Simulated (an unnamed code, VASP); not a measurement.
SiO2: VASP beside the unnamed code

The input POSCAR:

```
SiO2
1.0
    4.1549550382      0.0000000000      0.0000000000
    0.0000000000      4.1549550382      0.0000000000
    0.0000000000      0.0000000000      2.6613631976
Si O
2 4
Direct
    0.0000000000      0.0000000000      0.0000000000
    0.5000000000      0.5000000000      0.5000000000
    0.3055700493      0.3055700493      0.0000000000
    0.1944299507      0.8055700493      0.5000000000
    0.6944299507      0.6944299507      0.0000000000
    0.8055700493      0.1944299507      0.5000000000
```

INCAR.step1

```
SYSTEM = SiO2
ALGO = Normal
EDIFF = 1E-5
ENCUT = 520
GGA = PE
ISIF = 2
ISMEAR = 0
KPAR = 2
LASPH = .TRUE.
LCHARG = .FALSE.
LREAL = .FALSE.
LWAVE = .TRUE.
NBANDS = 25
NELM = 100
PREC = Accurate
SIGMA = 0.01
```

The input INCAR.step2:

```
SYSTEM = SiO2
ALGO = Normal
EDIFF = 1E-6
ENCUT = 520
GGA = PE
HFSCREEN = 0.2079
ISIF = 2
ISMEAR = 0
ISTART = 1
KPAR = 2
LASPH = .TRUE.
LCHARG = .FALSE.
LHFCALC = .TRUE.
LREAL = .FALSE.
LWAVE = .FALSE.
NBANDS = 25
NELM = 100
PREC = Accurate
PRECFOCK = Fast
SIGMA = 0.01
```

File KPOINTS:

```
k-points
0
G
  4 4 6
  0 0 0
```

Input for the unnamed code:

```yaml
crystal:
  lattice:
    - [4.1549550382, 0.0, 0.0]
    - [0.0, 4.1549550382, 0.0]
    - [0.0, 0.0, 2.6613631976]
  atoms:
    - { symbol: Si, position: [0.0, 0.0, 0.0] }
    - { symbol: Si, position: [0.5, 0.5, 0.5] }
    - { symbol: O, position: [0.3055700493, 0.3055700493, 0.0] }
    - { symbol: O, position: [0.1944299507, 0.8055700493, 0.5] }
    - { symbol: O, position: [0.6944299507, 0.6944299507, 0.0] }
    - { symbol: O, position: [0.8055700493, 0.1944299507, 0.5] }
basis:
  ecutwfc: 420
kpoints:
  mp_grid: { grid: [4, 4, 6] }
  band_path:
    path:
      - [0.0, 0.0, 0.0]
      - [0.0, 0.5, 0.0]
      - [0.5, 0.5, 0.0]
      - [0.0, 0.0, 0.5]
      - [0.0, 0.5, 0.5]
      - [0.5, 0.5, 0.5]
    npoints: 1
hamiltonian:
  xc: hse06
  pseudopotentials: { kind: paw, paw: { folder: soft_1 } }
scf:
  occupations: { method: fixed }
  n_extra_bands: 5
output:
  forces: true
  stress: true
  eigenvalues: true
```

Alike in both runs: task single point; functional HSE06; k mesh 4 × 4 × 6; no spin polarisation.

|  | VASP | unnamed code |
| --- | --- | --- |
| version | VASP 6.6.1 | unnamed code |
| potentials or method | VASP PAW PBE potentials, release 64 (Si, O) | scalar-relativistic, plane waves, PAW |
| plane-wave cutoff (eV) | 520 | 420 |
| occupations | gaussian, width 0.01 eV | fixed |
| valence electrons in the cell | 32 | 32 |

|  | VASP | unnamed code | unnamed code less VASP |
| --- | --- | --- | --- |
| gap on the k mesh at the Fermi level (eV) | 7.94 | 7.96 | +0.019 |
| least direct gap on the mesh (eV) | 7.94 | 7.96 | +0.019 |
| pressure (GPa) | 3.5 | 3.6 | +0.07 |
| traceless stress, the component that is largest in VASP (GPa) | -0.62 | -1.04 | -0.423 |
| rms of the force components (eV/Å) | 0.002 | 0.009 | +0.0070 |

Atom by atom the forces differ by 0.007 eV/Å (rms over components). The unnamed code's warnings: stress exchange threshold loose, stress scf threshold loose.

Run times:

- unnamed code: 9.2 s of wall time on 4 threads of an AMD EPYC 9R45 (Zen 5), started by `dft run input.yaml --threads 4 --pin off --max-ram 12288MiB --backend cpu --events-out ev --progress --plain --runs-dir out`.

Each run was timed once on a shared host, so it is rough. A time includes anything else that the run computed. The unnamed code was a development build.
